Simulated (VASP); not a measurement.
# Zn16HSe15 (a cell with a defect) in VASP: further runs

Zn16HSe15 (a cell with a defect) is run at these levels: PBE; tasks: single point.

All numbers are computed with VASP 6.6.1; they aren't measurements. Logs are shortened: lines on timing, memory, paths and dates and some standing lists are left out, and cuts for length are marked.

## 1. The cell of the first run

The cell holds a defect, 32 atoms: a = 9.812 Å, b = 9.812 Å, c = 9.812 Å, α = 109.47°, β = 109.47°, γ = 109.47°.

## 2. Single point, PBE

File INCAR:

```
SYSTEM = Zn16HSe15
PREC = Accurate ; ENCUT = 400
EDIFF = 1E-6 ; ISMEAR = 0
SIGMA = 0.01 ; LREAL = Auto
LASPH = .True. ; NELM = 120
ALGO = Normal ; ISIF = 2
LWAVE = .False. ; LCHARG = .True.
GGA = PE ; LELF = .True.
LVHAR = .True. ; NBANDS = 164
NELECT = 284.0 ; GGA_COMPAT = .False.
```

File KPOINTS:

```
Automatic mesh
0
Gamma
  1 1 1
  0.25 0.25 0.25
```

File POSCAR:

```
Zn16HSe15
1.0
   -5.6648850000      5.6648850000     -5.6648850000
    5.6648850000      5.6648850000      5.6648850000
    5.6648850000     -5.6648850000     -5.6648850000
Zn Se H
16 15 1
Direct
    0.0000000000      0.0000000000      0.0000000000
    0.0000000000      0.2500000000      0.7500000000
    0.0000000000      0.5000000000      0.5000000000
    0.0000000000      0.7500000000      0.2500000000
    0.2500000000      0.0000000000      0.7500000000
    0.2500000000      0.2500000000      0.5000000000
    0.2500000000      0.5000000000      0.2500000000
    0.2500000000      0.7500000000      0.0000000000
    0.5000000000      0.0000000000      0.5000000000
    0.5000000000      0.2500000000      0.2500000000
    0.5000000000      0.5000000000      0.0000000000
    0.5000000000      0.7500000000      0.7500000000
    0.7500000000      0.0000000000      0.2500000000
    0.7500000000      0.2500000000      0.0000000000
    0.7500000000      0.5000000000      0.7500000000
    0.7500000000      0.7500000000      0.5000000000
    0.0000000000      0.0000000000      0.2500000000
    0.0000000000      0.2500000000      0.0000000000
    0.0000000000      0.5000000000      0.7500000000
    0.0000000000      0.7500000000      0.5000000000
    0.2500000000      0.0000000000      0.0000000000
    0.2500000000      0.2500000000      0.7500000000
    0.2500000000      0.5000000000      0.5000000000
    0.2500000000      0.7500000000      0.2500000000
    0.5000000000      0.0000000000      0.7500000000
    0.5000000000      0.5000000000      0.2500000000
    0.5000000000      0.7500000000      0.0000000000
    0.7500000000      0.0000000000      0.5000000000
    0.7500000000      0.2500000000      0.2500000000
    0.7500000000      0.5000000000      0.0000000000
    0.7500000000      0.7500000000      0.7500000000
    0.5000000000      0.2500000000      0.5000000000
```

Potentials or basis: VASP PAW PBE potentials, release 64 (Zn, Se, H).

Run with:

```bash
$ cat potpaw_PBE.64/Zn/POTCAR potpaw_PBE.64/Se/POTCAR potpaw_PBE.64/H/POTCAR > POTCAR
$ mpirun -np 1 vasp_std > vasp.out
```

OUTCAR:

```text
SYSTEM = Zn16HSe15
   PREC = Accurate
   ENCUT = 400
   EDIFF = 1E-6
   ISMEAR = 0
   LREAL = Auto
   LASPH = .True.
   NELM = 120
   ISIF = 2
   GGA = PE
   NELECT = 284.0

 ion  position               nearest neighbor table
   1  0.000  0.000  0.000-  17 2.45  18 2.45  21 2.45  31 2.45
   2  0.000  0.250  0.750-  18 2.45  19 2.45  22 2.45  28 2.45
   3  0.000  0.500  0.500-  19 2.45  20 2.45  23 2.45  29 2.45
   4  0.000  0.750  0.250-  17 2.45  20 2.45  24 2.45  30 2.45
   5  0.250  0.000  0.750-  20 2.45  21 2.45  22 2.45  25 2.45
   6  0.250  0.250  0.500-  17 2.45  22 2.45  23 2.45
   7  0.250  0.500  0.250-  18 2.45  23 2.45  24 2.45  26 2.45
   8  0.250  0.750  0.000-  19 2.45  21 2.45  24 2.45  27 2.45
   9  0.500  0.000  0.500-  24 2.45  25 2.45  28 2.45
  10  0.500  0.250  0.250-  21 2.45  26 2.45  29 2.45
  11  0.500  0.500  0.000-  22 2.45  26 2.45  27 2.45  30 2.45
  12  0.500  0.750  0.750-  23 2.45  25 2.45  27 2.45  31 2.45
  13  0.750  0.000  0.250-  17 2.45  27 2.45  28 2.45  29 2.45
  14  0.750  0.250  0.000-  18 2.45  25 2.45  29 2.45  30 2.45
  15  0.750  0.500  0.750-  19 2.45  30 2.45  31 2.45
  16  0.750  0.750  0.500-  20 2.45  26 2.45  28 2.45  31 2.45
  17  0.000  0.000  0.250-   1 2.45   4 2.45   6 2.45  13 2.45
  18  0.000  0.250  0.000-   1 2.45   2 2.45   7 2.45  14 2.45
  19  0.000  0.500  0.750-   2 2.45   3 2.45   8 2.45  15 2.45
  20  0.000  0.750  0.500-   3 2.45   4 2.45   5 2.45  16 2.45
  21  0.250  0.000  0.000-   1 2.45   5 2.45   8 2.45  10 2.45
[... 8 lines left out ...]
  30  0.750  0.500  0.000-   4 2.45  11 2.45  14 2.45  15 2.45
  31  0.750  0.750  0.750-   1 2.45  12 2.45  15 2.45  16 2.45
  32  0.500  0.250  0.500-

  LATTYP: Found a body centered cubic cell.
 ALAT       =    11.3297700000

  Lattice vectors:

 A1 = (  -5.6648850000,   5.6648850000,  -5.6648850000)
 A2 = (   5.6648850000,   5.6648850000,   5.6648850000)
 A3 = (   5.6648850000,  -5.6648850000,  -5.6648850000)

Analysis of symmetry for initial positions (statically):
=====================================================================
 Subroutine PRICEL returns:
 Original cell was already a primitive cell.

 Routine SETGRP: Setting up the symmetry group for a
 body centered cubic supercell.

 Subroutine GETGRP returns: Found 24 space group operations
 (whereof  2 operations were pure point group operations)
 out of a pool of 48 trial point group operations.

The static configuration has the point symmetry C_1h.
 The point group associated with its full space group is T_d .

Analysis of symmetry for dynamics (positions and initial velocities):
[... 156 lines left out ...]
   POTIM  = 0.5000    time-step for ionic-motion
   TEBEG  =    0.0;   TEEND  =   0.0 temperature during run
   PSTRESS=    0.0 pullay stress
   NELECT =     284.0000    total number of electrons
   NUPDOWN=      -1.0000    fix difference up-down
   EMIN   =  10.00;   EMAX   =-10.00  energy-range for DOS
   EFERMI =   0.00;   METHOD = LEGACY
   ISMEAR =     0;   SIGMA  =   0.01  broadening in eV -4-tet -1-fermi 0-gaus
   EFERMI_NEDOS =   21; number of points for ismear=-14 and -15
   IALGO  =     38    algorithm
   IMIX   =      4    mixing-type and parameters
     AMIX     =   0.40;   BMIX     =  1.00
     AMIX_MAG =   1.60;   BMIX_MAG =  1.00
  volume/ion in A,a.u.               =      22.72       153.35
  Fermi-wavevector in a.u.,A,eV,Ry     =   1.196657  2.261355 19.483394  1.431989
  Thomas-Fermi vector in A             =   2.332592
   LORBIT       =      0    0 simple, 1 ext, 2 COOP (PROOUT), +10 PAW based schemes
   GGA     = PE    functional components
   LHFCALC =     F    Hartree Fock is set to
   AEXX    =    0.0000 exact exchange contribution
   IVDW    =     0    specifies the selected vdW correction
   LEPSILON=     F    determine dielectric tensor
   LRPA    =     F    only Hartree local field effects (RPA)
 non-spin polarized calculation
 Gauss-broadening in eV      SIGMA  =   0.01
  energy-cutoff  :      400.00
  volume of cell :      727.17
 maximum number of plane-waves:     13172
 NGX is ok and might be reduce to    64
   NGX = 31   NGY = 31   NGZ = 31

 number of electron     284.0000793 magnetization

 Free energy of the ion-electron system (eV)
  ---------------------------------------------------
  ext. energy  EPLUGINS =         0.00000000
  ---------------------------------------------------
  free energy    TOTEN  =       -87.02208355 eV

  energy without entropy =      -87.00665732  energy(sigma->0) =      -87.01437043

 E-fermi :   3.8128     XC(G=0):  -9.2414

 val. band max:        0.9103490710   @ k =   0.2500   0.2500   0.2500
 cond. band min:       3.8158242789   @ k =   0.2500   0.2500   0.2500
 fundamental gap:      2.9054752080
 Fermi energy:         3.8127786774

 k-point     1 :       0.2500    0.2500    0.2500
  band No.  band energies     occupation
      1     -11.5188      2.00000
      2     -11.5188      2.00000
      3     -11.5188      2.00000
      4     -11.3884      2.00000
      5     -10.9630      2.00000
      6     -10.9630      2.00000
[... 146 lines left out ...]
    153       5.1382      0.00000
    154       5.1382      0.00000
 [bands above 154 left out]

------------------------ aborting loop because EDIFF is reached ----------------------------------------

  FORCE on cell =-STRESS in cart. coord.  units (eV):
  Direction    XX          YY          ZZ          XY          YZ          ZX
  --------------------------------------------------------------------------------------
  -------------------------------------------------------------------------------------
  Total       20.2356701     20.2356701     20.2356701      0.0000000     -0.0000000     -0.0000000
  in kB       44.5856280     44.5856280     44.5856280      0.0000000     -0.0000000     -0.0000000
  external PRESSURE =      44.5856280 kB  Pullay stress =       0.0000000 kB

 VOLUME and BASIS-vectors are now :
 -----------------------------------------------------------------------------
  energy-cutoff  :      400.00
  volume of cell :      727.17
      direct lattice vectors                 reciprocal lattice vectors
    -5.664885000  5.664885000 -5.664885000     0.000000000  0.088263045 -0.088263045
     5.664885000  5.664885000  5.664885000     0.088263045  0.088263045  0.000000000
     5.664885000 -5.664885000 -5.664885000     0.088263045  0.000000000 -0.088263045

 POSITION                                       TOTAL-FORCE (eV/Angst)
 -----------------------------------------------------------------------------------
      0.00000      0.00000      0.00000        -0.002358     -0.002358      0.004450
      5.66488     -2.83244     -2.83244        -0.002358      0.002358     -0.004450
      5.66488      0.00000      0.00000        -0.002358      0.004450     -0.002358
      5.66488      2.83244      2.83244        -0.002358     -0.004450      0.002358
      2.83244     -2.83244     -5.66488         0.002358     -0.004450     -0.002358
      2.83244      0.00000     -2.83244        -0.370945      0.370945     -0.370945
[... 24 lines left out ...]
      4.24866      4.24866     -4.24866        -0.015863     -0.015863      0.084739
      1.41622      1.41622     -4.24866         0.000000     -0.000000     -0.000000
 -----------------------------------------------------------------------------------
    total drift:                                0.000038      0.000038     -0.000038

  FREE ENERGIE OF THE ION-ELECTRON SYSTEM (eV)
  ---------------------------------------------------
  free  energy   TOTEN  =       -87.0220835507 eV

  energy  without entropy=      -87.0066573188  energy(sigma->0) =      -87.01437043
```

It took 4 min on 1 thread of Intel Xeon 8481C, shared host; peak memory 0.58 GiB.

Results:

| Item | Value |
| --- | --- |
| Free energy | -87.0221 eV |
| Largest force | 0.642 eV/Å |

Forces on the atoms (eV/Å):
```
Zn  -0.002 -0.002  0.004
Zn  -0.002  0.002 -0.004
Zn  -0.002  0.004 -0.002
Zn  -0.002 -0.004  0.002
Zn   0.002 -0.004 -0.002
Zn  -0.371  0.371 -0.371
Zn   0.002  0.002  0.004
Zn  -0.004 -0.002  0.002
Zn   0.371  0.371  0.371
Zn   0.371 -0.371 -0.371
Zn   0.004 -0.002 -0.002
Zn   0.004  0.002  0.002
Zn  -0.004  0.002 -0.002
Zn   0.002 -0.002 -0.004
Zn  -0.371 -0.371  0.371
Zn   0.002  0.004  0.002
Se  -0.085  0.016 -0.016
Se   0.000  0.000  0.000
Se  -0.085 -0.016  0.016
Se   0.000  0.000  0.000
Se   0.016 -0.085 -0.016
Se  -0.016  0.016 -0.085
Se  -0.016  0.085 -0.016
Se   0.016  0.016  0.085
Se   0.085  0.016  0.016
Se   0.085 -0.016 -0.016
Se   0.000  0.000  0.000
Se   0.016  0.085  0.016
Se   0.016 -0.016 -0.085
Se  -0.016 -0.085  0.016
Se  -0.016 -0.016  0.085
H    0.000  0.000  0.000
```

Caveat: the k points lie up to 0.78 Å⁻¹ apart; the cell carries a net charge on a neutralising background, which shifts energy and pressure; the cell is charged against a uniform background, so pressure and absolute levels hang on convention.

## 3. Single point, PBE

File INCAR:

```
PREC = Accurate ; ENCUT = 400
EDIFF = 1E-6 ; ISMEAR = 0
SIGMA = 0.01 ; LREAL = Auto
LASPH = True ; NELM = 120
ALGO = Normal ; ISIF = 2
LWAVE = False ; LCHARG = False
GGA = PE ; NBANDS = 164
NELECT = 282.0 ; GGA_COMPAT = False
```

KPOINTS is that of step 2.

POSCAR is that of step 2.

Potentials or basis: VASP PAW PBE potentials, release 64 (Zn, Se, H).

Run with:

```bash
$ cat potpaw_PBE.64/Zn/POTCAR potpaw_PBE.64/Se/POTCAR potpaw_PBE.64/H/POTCAR > POTCAR
$ mpirun -np 1 vasp_std > vasp.out
```

Wall time 4.7 min (1 thread of Intel Xeon 8481C, shared host); peak memory 0.57 GiB.

The run converged. Its results:

```yaml
Free_energy: -94.5910 eV
Largest_force: 0.287 eV/Å
```

Forces on the atoms (eV/Å):
```
Zn   0.028  0.028 -0.045
Zn   0.028 -0.028  0.045
Zn   0.028 -0.045  0.028
Zn   0.028  0.045 -0.028
Zn  -0.028  0.045  0.028
Zn  -0.021  0.021 -0.021
Zn  -0.028 -0.028 -0.045
Zn   0.045  0.028 -0.028
Zn   0.021  0.021  0.021
Zn   0.021 -0.021 -0.021
Zn  -0.045  0.028  0.028
Zn  -0.045 -0.028 -0.028
Zn   0.045 -0.028  0.028
Zn  -0.028  0.028  0.045
Zn  -0.021 -0.021  0.021
Zn  -0.028 -0.045 -0.028
Se  -0.070  0.197 -0.197
Se   0.000  0.000  0.000
Se  -0.070 -0.197  0.197
Se   0.000  0.000  0.000
Se   0.197 -0.070 -0.197
Se  -0.197  0.197 -0.070
Se  -0.197  0.070 -0.197
Se   0.197  0.197  0.070
Se   0.070  0.197  0.197
Se   0.070 -0.197 -0.197
Se   0.000  0.000  0.000
Se   0.197  0.070  0.197
Se   0.197 -0.197 -0.070
Se  -0.197 -0.070  0.197
Se  -0.197 -0.197  0.070
H    0.000  0.000  0.000
```

Levels at points of the mesh, in eV from the Fermi level:
```csv
k point,band 139,band 140,band 141,band 142,band 143,band 144
"(0.25, 0.25, 0.25)",-0.05,-0.05,-0.05,2.75,2.75,2.75
```

Caveat: the k points lie up to 0.78 Å⁻¹ apart; the cell carries a net charge on a neutralising background, which shifts energy and pressure; the cell is charged against a uniform background, so pressure and absolute levels hang on convention.
